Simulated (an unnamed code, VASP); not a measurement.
**Cd in VASP and in the unnamed code**

```
CELL_PARAMETERS angstrom
3.00071 0.00000 0.00000
-1.50036 2.59869 0.00000
0.00000 0.00000 5.92616
ATOMIC_POSITIONS crystal
Cd 0.33333 0.66667 0.25000
Cd 0.66667 0.33333 0.75000
```

Alike in both runs: task single point; functional PBE; k mesh 12 × 12 × 6; occupations gaussian, width 0.03 eV; no spin polarisation.

```csv
,VASP,unnamed code
version,VASP 6.6.1,unnamed code
potentials or method,"VASP PAW PBE potentials, release 64 (Cd)","plane waves (420 eV) with PAW, scalar-relativistic"
plane-wave cutoff (eV),520,420
valence electrons in the cell,24,40
```

The unnamed code gave:

```
pressure (GPa)                                                : -0.1
traceless stress, the component that is largest in VASP (GPa) : 0.04
```

Q: Estimate VASP's values.

A: Pressure (GPa): 0.2; traceless stress, the component that is largest in VASP (GPa): -0.10.

VASP's potentials hold 24 valence electrons a cell and the unnamed code's 40, so a difference there can come from the potentials and not from the codes.

Cost of the runs:

- unnamed code: 4.7 s of wall time on 1 thread of an Intel Xeon Platinum 8259CL (Skylake/Cascade Lake), started by `dft run input.yaml --threads 1 --pin off --max-ram 3584MiB --backend cpu --events-out ev --progress --plain --runs-dir out`.

Each run was timed once on a shared host, so it is rough. A run may also have computed things that aren't shown. The unnamed code was a development build.
